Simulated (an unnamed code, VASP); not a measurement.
**One calculation of Sr3Hf, two programs**

```xyz
4
Lattice="0.0000 4.3227 4.3227 4.3227 0.0000 4.3227 4.3227 4.3227 0.0000" Properties=species:S:1:pos:R:3 pbc="T T T"
Sr    6.4840    6.4840    6.4840
Sr    4.3227    4.3227    4.3227
Sr    2.1613    2.1613    2.1613
Hf    0.0000    0.0000    0.0000
```

Alike in both runs: functional PBE; k mesh 10 × 10 × 10; occupations gaussian, width 0.1 eV; no spin polarisation.

The unnamed code relaxed the structure, and its values are those at the end. VASP's run is a single point on that final structure, the one shown.

|  | VASP | unnamed code |
| --- | --- | --- |
| version | VASP 6.6.1 | unnamed code |
| potentials or method | VASP PAW PBE potentials, release 64 (Sr_sv, Hf_pv) | scalar-relativistic, plane waves, PAW |
| plane-wave cutoff (eV) | 520 | 420 |
| valence electrons in the cell | 40 | 56 |

|  | VASP | unnamed code | unnamed code less VASP |
| --- | --- | --- | --- |
| gap on the k mesh at the Fermi level (eV) | none | none | - |
| pressure (GPa) | 0.0 | 0.0 | 0.00 |

A gap of «none» marks a metal or a gap that the smearing closes. VASP's potentials hold 40 valence electrons a cell and the unnamed code's 56, so a difference there can come from the potentials and not from the codes.

Spin-orbit coupling is off throughout.

Cost of the runs:

|  | unnamed code | VASP |
| --- | --- | --- |
| wall time | 71 s | not given |
| run on | 1 thread | 1 core |
| processor | Intel Xeon at 2.5 GHz (Skylake/Cascade Lake) | Intel Xeon Platinum 8488C (Sapphire Rapids) |
| launch command | `dft run input.yaml --threads 1 --pin off --max-ram 2560MiB --backend cpu --events-out ev --progress --plain --runs-dir out` | `mpirun -np 1 vasp_std > vasp.out` |

Each time is that of a single run on a shared host, so it is rough. The unnamed code's time covers its whole relaxation, of 2 steps. The unnamed code was a development build.
